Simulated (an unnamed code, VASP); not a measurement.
## Ge: VASP beside the unnamed code

INCAR

```
SYSTEM = Ge
PREC = Accurate ; ENCUT = 520
EDIFF = 1E-7 ; ISMEAR = 0
SIGMA = 0.15 ; LREAL = .FALSE.
LASPH = .TRUE. ; NELM = 100
ALGO = Normal ; ISIF = 2
LWAVE = .FALSE. ; LCHARG = .FALSE.
GGA = PS ; NBANDS = 21
```

Contents of KPOINTS:

```
Automatic mesh
0
G
  24 24 24
  0 0 0
```

The input POSCAR:

```
Ge
1.0
   -2.3586623670      2.3571431472      1.2850552247
    2.3586623670     -2.3571431472      1.2850552247
    2.3586623670      2.3571431472     -1.2850552247
Ge
2
Direct
    0.1246462106      0.8746462106      0.2500000000
    0.8753537894      0.1253537894      0.7500000000
```

Input for the unnamed code:

```yaml
crystal:
  lattice:
    - [-2.358662367, 2.3571431472, 1.2850552247]
    - [2.358662367, -2.3571431472, 1.2850552247]
    - [2.358662367, 2.3571431472, -1.2850552247]
  atoms:
    - { symbol: Ge, position: [0.1246462106, 0.8746462106, 0.25] }
    - { symbol: Ge, position: [0.8753537894, 0.1253537894, 0.75] }
basis:
  ecutwfc: 420
kpoints:
  mp_grid: { grid: [24, 24, 24] }
hamiltonian:
  xc: pbesol
scf:
  occupations: { method: gaussian, width: 0.15 }
output:
  forces: true
  stress: true
  eigenvalues: true
```

Change from the starting cell: strain -0.080 along x and y, -0.080 along z, atoms carried along.

Alike in both runs: task single point; functional PBEsol; k mesh 24 × 24 × 24; occupations gaussian, width 0.15 eV; no spin polarisation.

|  | VASP | unnamed code |
| --- | --- | --- |
| version | VASP 6.6.1 | unnamed code |
| potentials or method | VASP PAW PBE potentials, release 64 (Ge_d) | scalar-relativistic, plane waves, PAW |
| plane-wave cutoff (eV) | 520 | 420 |
| valence electrons in the cell | 28 | 28 |

VASP gave:

```
gap on the k mesh at the Fermi level (eV)                     : none
pressure (GPa)                                                : 35.4
traceless stress, the component that is largest in VASP (GPa) : 0.15
```

Q: What did the unnamed code give for the same quantities?

A: gap on the k mesh at the Fermi level (eV): none; pressure (GPa): 35.3; traceless stress, the component that is largest in VASP (GPa): 0.08.

VASP's potentials were made for PBE, not for PBEsol. A gap of «none» marks a metal or a gap that the smearing closes. Both programs put the cell under a high pressure, so it lies far from rest at this level. The functional is the same, so the differences come from potentials, cutoffs and numerics.

Time and hardware:

|  | VASP | unnamed code |
| --- | --- | --- |
| wall time | not given | 14 s |
| run on | 1 core | 2 threads |
| processor | Intel Xeon 8259CL | Intel Xeon 6975P-C (Granite Rapids) |
| launch command | `mpirun -np 1 vasp_std > vasp.out` | `dft run input.yaml --threads 2 --pin off --max-ram 5120MiB --backend cpu --events-out ev --progress --plain --runs-dir out` |

Each time is that of a single run on a host shared with other jobs, which can slow it. A run may also have computed things that aren't shown. The unnamed code was a development build. These times show the scale of the cost.
